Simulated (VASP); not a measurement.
# Be3N2 (P6_3/mmc) in VASP: single point with LDA

Aim: the single point of Be3N2 with LDA.

Program: VASP 6.6.1. These are calculated values, not measurements. Logs are shortened: lines on timing, memory, paths and dates and some standing lists are left out, and cuts for length are marked.

## Step 1: The cell of the first run

The structure is hexagonal, space group P6_3/mmc (No. 194). The conventional cell has a = 2.811 Å, b = 2.811 Å, c = 9.612 Å, α = 90.00°, β = 90.00°, γ = 120.00°. Within 2.4 Å of Be (site symmetry 3m) lie 4 N at 1.65 to 1.79 Å and 6 Be at 2.21 to 2.32 Å. Within 2.2 Å of Be (site symmetry -6m2) lie 3 N at 1.62 Å. N (site symmetry -3m) has 8 Be at 1.79 to 2.40 Å within 2.5 Å. Within 2.2 Å of N (site symmetry -6m2) lie 5 Be at 1.62 to 1.65 Å.

## Step 2: Single point, LDA

Input file INCAR:

```
PREC     = Accurate       # precision mode
ENCUT    = 600            # plane-wave cutoff, eV
EDIFF    = 1E-6           # SCF threshold, eV
ISMEAR   = 0              # smearing method
SIGMA    = 0.02           # smearing width, eV
LREAL    = F              # projectors in reciprocal space
LASPH    = T              # aspherical terms in the spheres
NELM     = 120            # most SCF steps
ALGO     = Normal         # electronic algorithm
ISIF     = 2              # what is computed and relaxed
LWAVE    = F              # write WAVECAR
LCHARG   = F              # write CHGCAR
NBANDS   = 27             # bands
GGA_COMPAT= F
```

Input file KPOINTS:

```
Automatic mesh
0
Gamma
  9 9 4
```

Input file POSCAR:

```
Be3N2
1.0
    2.8112074961     -0.0000000029      0.0000000000
   -1.4056037456      2.4345771083      0.0000000000
    0.0000000000      0.0000000000      9.6117408696
Be N
6 4
Direct
    0.3333333333      0.6666666667      0.0780875234
    0.6666666667      0.3333333333      0.5780875234
    0.6666666667      0.3333333333      0.9219124766
    0.3333333333      0.6666666667      0.4219124766
    0.0000000000      0.0000000000      0.2500000000
    0.0000000000      0.0000000000      0.7500000000
    0.0000000000      0.0000000000      0.0000000000
    0.0000000000      0.0000000000      0.5000000000
    0.3333333333      0.6666666667      0.2500000000
    0.6666666667      0.3333333333      0.7500000000
```

Potentials or basis: VASP PAW LDA potentials, release 64 (Be, N).

Run with:

```bash
cat potpaw_LDA.64/Be/POTCAR potpaw_LDA.64/N/POTCAR > POTCAR
mpirun -np 1 vasp_std > vasp.out
```

OUTCAR:

```text
PREC = Accurate
   ENCUT = 600
   EDIFF = 1E-6
   ISMEAR = 0
   LREAL = F
   LASPH = T
   NELM = 120
   ISIF = 2

 ion  position               nearest neighbor table
   1  0.333  0.667  0.078-   9 1.65   7 1.79   7 1.79   7 1.79   3 2.21   3 2.21   3 2.21   5 2.32
                             5 2.32   5 2.32
   2  0.667  0.333  0.578-  10 1.65   8 1.79   8 1.79   8 1.79   4 2.21   4 2.21   4 2.21   6 2.32
                             6 2.32   6 2.32
   3  0.667  0.333  0.922-  10 1.65   7 1.79   7 1.79   7 1.79   1 2.21   1 2.21   1 2.21   6 2.32
                             6 2.32   6 2.32
   4  0.333  0.667  0.422-   9 1.65   8 1.79   8 1.79   8 1.79   2 2.21   2 2.21   2 2.21   5 2.32
                             5 2.32   5 2.32
   5  0.000  0.000  0.250-   9 1.62   9 1.62   9 1.62   1 2.32   4 2.32   4 2.32   1 2.32   4 2.32
                             1 2.32
   6  0.000  0.000  0.750-  10 1.62  10 1.62  10 1.62   2 2.32   3 2.32   3 2.32   2 2.32   3 2.32
                             2 2.32
   7  0.000  0.000  0.000-   1 1.79   3 1.79   1 1.79   3 1.79   3 1.79   1 1.79
   8  0.000  0.000  0.500-   2 1.79   4 1.79   4 1.79   2 1.79   2 1.79   4 1.79
   9  0.333  0.667  0.250-   5 1.62   5 1.62   5 1.62   1 1.65   4 1.65
  10  0.667  0.333  0.750-   6 1.62   6 1.62   6 1.62   2 1.65   3 1.65

  LATTYP: Found a hexagonal cell.
 ALAT       =     2.8112074961
 C/A-ratio  =     3.4190791263

  Lattice vectors:

 A1 = (   2.8112074961,  -0.0000000029,   0.0000000000)
 A2 = (  -1.4056037456,   2.4345771083,   0.0000000000)
 A3 = (   0.0000000000,   0.0000000000,   9.6117408696)

Analysis of symmetry for initial positions (statically):
=====================================================================
 Subroutine PRICEL returns:
 Original cell was already a primitive cell.

 Routine SETGRP: Setting up the symmetry group for a
 hexagonal supercell.

 Subroutine GETGRP returns: Found 24 space group operations
 (whereof 12 operations were pure point group operations)
 out of a pool of 24 trial point group operations.

The static configuration has the point symmetry D_3d.
 The point group associated with its full space group is D_6h.

Analysis of symmetry for dynamics (positions and initial velocities):
=====================================================================
 Subroutine PRICEL returns:
 Original cell was already a primitive cell.

 Routine SETGRP: Setting up the symmetry group for a
 hexagonal supercell.

 Subroutine GETGRP returns: Found 24 space group operations
 (whereof 12 operations were pure point group operations)
 out of a pool of 24 trial point group operations.

The dynamic configuration has the point symmetry D_3d.
 The point group associated with its full space group is D_6h.

 Subroutine INISYM returns: Found 24 space group operations
 (whereof 12 operations are pure point group operations),
 and found     1 'primitive' translations

----------------------------------------------------------------------------------------

                                     Primitive cell

  volume of cell :      65.7837

  direct lattice vectors                    reciprocal lattice vectors
     2.811207496 -0.000000003  0.000000000     0.355719029  0.205374477  0.000000000
    -1.405603746  2.434577108  0.000000000     0.000000000  0.410748954  0.000000000
     0.000000000  0.000000000  9.611740870     0.000000000  0.000000000  0.104039426

  length of vectors
     2.811207496  2.811207496  9.611740870     0.410748954  0.410748954  0.104039426

  position of ions in fractional coordinates (direct lattice)
     0.333333333  0.666666667  0.078087523
     0.666666667  0.333333333  0.578087523
     0.666666667  0.333333333  0.921912477
     0.333333333  0.666666667  0.421912477
     0.000000000  0.000000000  0.250000000
     0.000000000  0.000000000  0.750000000
     0.000000000  0.000000000  0.000000000
     0.000000000  0.000000000  0.500000000
     0.333333333  0.666666667  0.250000000
     0.666666667  0.333333333  0.750000000

  ion indices of the primitive-cell ions
   primitive index   ion index
                 1           1
                 2           2
                 3           3
                 4           4
                 5           5
                 6           6
                 7           7
                 8           8
                 9           9
                10          10

----------------------------------------------------------------------------------------

 KPOINTS: Automatic mesh

Automatic generation of k-mesh.
 Grid dimensions read from file:
 generate k-points for:    9    9    4

 Generating k-lattice:

  Cartesian coordinates                     Fractional coordinates (reciprocal lattice)
     0.039524337  0.022819386  0.000000000     0.111111111 -0.000000000  0.000000000
     0.000000000  0.045638773  0.000000000    -0.000000000  0.111111111  0.000000000
     0.000000000  0.000000000  0.026009856     0.000000000  0.000000000  0.250000000

  Length of vectors
     0.045638773  0.045638773  0.026009856

  Shift w.r.t. Gamma in fractional coordinates (k-lattice)
     0.000000000  0.000000000  0.000000000

 Subroutine IBZKPT returns following result:
 ===========================================

 Found     36 irreducible k-points:

 Following reciprocal coordinates:
            Coordinates               Weight
  0.000000  0.000000  0.000000      1.000000
  0.111111 -0.000000  0.000000      6.000000
  0.222222 -0.000000  0.000000      6.000000
  0.333333 -0.000000  0.000000      6.000000
  0.444444 -0.000000  0.000000      6.000000
  0.111111  0.111111  0.000000      6.000000
[... 16 lines left out ...]
  0.333333  0.222222  0.250000     24.000000
  0.333333  0.333333  0.250000      4.000000
 [... further k-points ...]
   k-points           NKPTS =     36   k-points in BZ     NKDIM =     36   number of bands    NBANDS=     27
   number of dos      NEDOS =    301   number of ions     NIONS =     10
   total plane-waves  NPLWV =  46080
   dimension x,y,z NGX =    24 NGY =   24 NGZ =   80
   dimension x,y,z NGXF=    48 NGYF=   48 NGZF=  160
   ions per type =               6   4
   NGX,Y,Z   is equivalent  to a cutoff of  14.19, 14.19, 13.84 a.u.
   NGXF,Y,Z  is equivalent  to a cutoff of  28.39, 28.39, 27.67 a.u.
 SYSTEM =  unknown system
   PREC   = accura    normal or accurate (medium, high low for compatibility)
   ISTART =      0    job   : 0-new  1-cont  2-samecut
   ICHARG =      2    charge: 1-file 2-atom 10-const
   ISPIN  =      1    spin polarized calculation?
   LNONCOLLINEAR =      F non collinear calculations
   LSORBIT =      F    spin-orbit coupling
   LASPH  =      T    aspherical Exc in radial PAW
   ENCUT  =  600.0 eV  44.10 Ry    6.64 a.u.   5.61  5.61 19.20*2*pi/ulx,y,z
   NELM   =    120;   NELMIN=  2; NELMDL= -5     # of ELM steps
   EDIFF  = 0.1E-05   stopping-criterion for ELM
   LREAL  =      F    real-space projection
   EDIFFG = 0.1E-04   stopping-criterion for IOM
   NSW    =      0    number of steps for IOM
   IBRION =     -1    ionic relax: 0-MD 1-quasi-New 2-CG
   NFREE  =      0    steps in history (QN), initial steepest desc. (CG)
   ISIF   =      2    stress and relaxation
   ISYM   =      2    0-nonsym 1-usesym 2-fastsym
   POTIM  = 0.5000    time-step for ionic-motion
   TEBEG  =    0.0;   TEEND  =   0.0 temperature during run
   PSTRESS=    0.0 pullay stress
   NELECT =      32.0000    total number of electrons
   NUPDOWN=      -1.0000    fix difference up-down
   EMIN   =  10.00;   EMAX   =-10.00  energy-range for DOS
   EFERMI =   0.00;   METHOD = LEGACY
   ISMEAR =     0;   SIGMA  =   0.02  broadening in eV -4-tet -1-fermi 0-gaus
   EFERMI_NEDOS =   21; number of points for ismear=-14 and -15
   IALGO  =     38    algorithm
   IMIX   =      4    mixing-type and parameters
     AMIX     =   0.40;   BMIX     =  1.00
     AMIX_MAG =   1.60;   BMIX_MAG =  1.00
  volume/ion in A,a.u.               =       6.58        44.39
  Fermi-wavevector in a.u.,A,eV,Ry     =   1.287514  2.433049 22.554276  1.657693
  Thomas-Fermi vector in A             =   2.419524
   LORBIT       =      0    0 simple, 1 ext, 2 COOP (PROOUT), +10 PAW based schemes
   GGA     = CA    functional components
   LHFCALC =     F    Hartree Fock is set to
   AEXX    =    0.0000 exact exchange contribution
   IVDW    =     0    specifies the selected vdW correction
   LEPSILON=     F    determine dielectric tensor
   LRPA    =     F    only Hartree local field effects (RPA)
 non-spin polarized calculation
 Gauss-broadening in eV      SIGMA  =   0.02
  energy-cutoff  :      600.00
  volume of cell :       65.78
 maximum number of plane-waves:      2222
 NGX is ok and might be reduce to    24

 number of electron      31.9999997 magnetization

 Free energy of the ion-electron system (eV)
  ---------------------------------------------------
  ext. energy  EPLUGINS =         0.00000000
  ---------------------------------------------------
  free energy    TOTEN  =       -73.64231196 eV

  energy without entropy =      -73.64231196  energy(sigma->0) =      -73.64231196

 E-fermi :   6.0678     XC(G=0): -11.7283

 val. band max:        5.9815998146   @ k =   0.0000   0.0000   0.0000
 cond. band min:       9.4678923492   @ k =   0.4444  -0.0000   0.0000
 fundamental gap:      3.4862925346
 Fermi energy:         6.0678407906

 k-point     1 :       0.0000    0.0000    0.0000
  band No.  band energies     occupation
      1     -10.4691      2.00000
      2      -9.9403      2.00000
      3      -9.1536      2.00000
      4      -8.1790      2.00000
      5      -1.8425      2.00000
      6       0.5712      2.00000
[... 19 lines left out ...]
     26      17.4489      0.00000
     27      17.8728      0.00000
[... 661 lines left out ...]
 k-point    24 :       0.3333    0.3333    0.2500
  band No.  band energies     occupation
      1      -7.5440      2.00000
      2      -7.5241      2.00000
      3      -7.2518      2.00000
      4      -7.2518      2.00000
      5      -0.7869      2.00000
      6      -0.7869      2.00000
[... 19 lines left out ...]
     26      19.1840      0.00000
     27      19.1856      0.00000

 [... further k-points ...]

------------------------ aborting loop because EDIFF is reached ----------------------------------------

  FORCE on cell =-STRESS in cart. coord.  units (eV):
  Direction    XX          YY          ZZ          XY          YZ          ZX
  --------------------------------------------------------------------------------------
  -------------------------------------------------------------------------------------
  Total        0.1723067      0.1723067      0.1327467     -0.0000000      0.0000000      0.0000000
  in kB        4.1965668      4.1965668      3.2330743     -0.0000000      0.0000000      0.0000000
  external PRESSURE =       3.8754027 kB  Pullay stress =       0.0000000 kB

 VOLUME and BASIS-vectors are now :
 -----------------------------------------------------------------------------
  energy-cutoff  :      600.00
  volume of cell :       65.78
      direct lattice vectors                 reciprocal lattice vectors
     2.811207496 -0.000000003  0.000000000     0.355719029  0.205374477  0.000000000
    -1.405603746  2.434577108  0.000000000     0.000000000  0.410748954  0.000000000
     0.000000000  0.000000000  9.611740870     0.000000000  0.000000000  0.104039426

 POSITION                                       TOTAL-FORCE (eV/Angst)
 -----------------------------------------------------------------------------------
      0.00000      1.62305      0.75056        -0.000000      0.000000      0.011473
      1.40560      0.81153      5.55643        -0.000000     -0.000000      0.011473
      1.40560      0.81153      8.86118        -0.000000     -0.000000     -0.011473
      0.00000      1.62305      4.05531        -0.000000      0.000000     -0.011473
      0.00000      0.00000      2.40294         0.000000     -0.000000      0.000000
      0.00000      0.00000      7.20881        -0.000000      0.000000     -0.000000
      0.00000      0.00000      0.00000        -0.000000     -0.000000      0.000000
      0.00000      0.00000      4.80587        -0.000000     -0.000000      0.000000
      0.00000      1.62305      2.40294         0.000000     -0.000000     -0.000000
      1.40560      0.81153      7.20881         0.000000      0.000000      0.000000
 -----------------------------------------------------------------------------------
    total drift:                               -0.000000      0.000000      0.000000

  FREE ENERGIE OF THE ION-ELECTRON SYSTEM (eV)
  ---------------------------------------------------
  free  energy   TOTEN  =       -73.6423119597 eV

  energy  without entropy=      -73.6423119597  energy(sigma->0) =      -73.64231196
```

Run time: 99 s. Hardware: 1 thread of Intel Xeon 8481C, shared host; peak memory 0.19 GiB.

What came out:

- Free energy: -73.6423 eV
- Pressure: 0.4 GPa
- Largest force: 0.011 eV/Å
- Band gap on the k mesh: 3.49 eV (least direct gap 4.80 eV)

Forces in eV/Å, atoms in the order of the input:
```
Be   0.000  0.000  0.011
Be   0.000  0.000  0.011
Be   0.000  0.000 -0.011
Be   0.000  0.000 -0.011
Be   0.000  0.000  0.000
Be   0.000  0.000  0.000
N    0.000  0.000  0.000
N    0.000  0.000  0.000
N    0.000  0.000  0.000
N    0.000  0.000  0.000
```

Levels at points of the mesh, in eV from the valence-band top:
```tsv
k point	band 12	band 13	band 14	band 15	band 16	band 17	band 18	band 19	band 20	band 21
(0.00, 0.00, 0.00)	-0.50	-0.50	-0.38	0.00	0.00	6.63	7.48	7.94	8.30	8.30
(0.00, 0.00, 0.50)	-1.14	-0.20	-0.20	-0.20	-0.20	7.22	7.22	8.30	8.30	8.64
```

A k mesh can miss the band edges.
